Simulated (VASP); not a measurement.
Here is a VASP 6.6.1 calculation.

INCAR

```
  PREC = Accurate
  ENCUT = 520
  EDIFF = 1E-6
  ISMEAR = 0
  SIGMA = 0.05
  LREAL = F
  LASPH = T
  NELM = 60
  ALGO = Normal
  ISIF = 2
  LWAVE = F
  LCHARG = F
  LDIPOL = T
  IDIPOL = 3
  DIPOL = 0.5 0.5 0.682
  GGA = PE
  IVDW = 12
  NBANDS = 8
```

File KPOINTS:

```
regular mesh
0
Gamma
  3 3 1
```

The input POSCAR:

```
H
1.0
    5.9085268334      0.0000000000      0.0000000000
    0.0000000000      6.5169368715      0.0000000000
    0.0000000000      0.0000000000     24.1141649889
H
2
Direct
    0.3043698533      0.4509932953      0.6965666051
    0.3519130756      0.4635695000      0.6678302225
```

Potentials or basis: VASP PAW PBE potentials, release 64 (H).

The run is started by

```console
$ cat potpaw_PBE.64/H/POTCAR > POTCAR
$ mpirun -np 1 vasp_std > vasp.out
```

(1) Estimate the gap between the frontier levels.

(2) Estimate the largest force.

Answers

(1) 10.03 eV.

(2) 0.077 eV/Å.

Timing: the PBE+D3(BJ) single point behind this (2 atoms in its input) took 45 s of wall time on one MPI rank of AMD EPYC 9R45 (Zen 5). The host was shared with other jobs, which can slow a run.
